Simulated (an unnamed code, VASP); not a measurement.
**Bi4O in VASP and in the unnamed code**

```
CELL_PARAMETERS angstrom
-3.26247 3.26247 3.26247
3.26247 -3.26247 3.26247
3.26247 3.26247 -3.26247
ATOMIC_POSITIONS crystal
Bi 0.00000 0.00000 0.50000
Bi 0.00000 0.50000 0.00000
Bi 0.50000 0.00000 0.00000
Bi 0.50000 0.50000 0.50000
O 0.00000 0.00000 0.00000
```

Change from the starting cell: species swapped into the CrGa4 type (Im-3m, No. 229).

Alike in both runs: functional PBE; k mesh 8 × 8 × 8; occupations gaussian, width 0.1 eV; no spin polarisation.

The unnamed code relaxed the structure, and its values are those at the end. VASP's run is a single point on that final structure, the one shown.

|  | VASP | unnamed code |
| --- | --- | --- |
| version | VASP 6.6.1 | unnamed code |
| potentials or method | VASP PAW PBE potentials, release 64 (Bi_d, O) | scalar-relativistic, plane waves, PAW |
| plane-wave cutoff (eV) | 520 | 420 |
| valence electrons in the cell | 66 | 66 |

|  | VASP | unnamed code | unnamed code less VASP |
| --- | --- | --- | --- |
| gap on the k mesh at the Fermi level (eV) | none | none | - |
| pressure (GPa) | -0.1 | 0.0 | +0.07 |

A gap of «none» marks a metal or a gap that the smearing closes. The functional is the same, so the differences come from potentials, cutoffs and numerics.

Neither program's run includes spin-orbit coupling.

Run times:

- unnamed code: 95 s of wall time on 1 thread of an Intel Xeon at 2.5 GHz (Skylake/Cascade Lake), started by `dft run input.yaml --threads 1 --pin off --max-ram 2560MiB --backend cpu --events-out ev --progress --plain --runs-dir out`.

Each time is that of a single run on a shared host, so it is rough. The unnamed code's time covers its whole relaxation, of 5 steps. The unnamed code was a development build. These times show the scale of the cost.
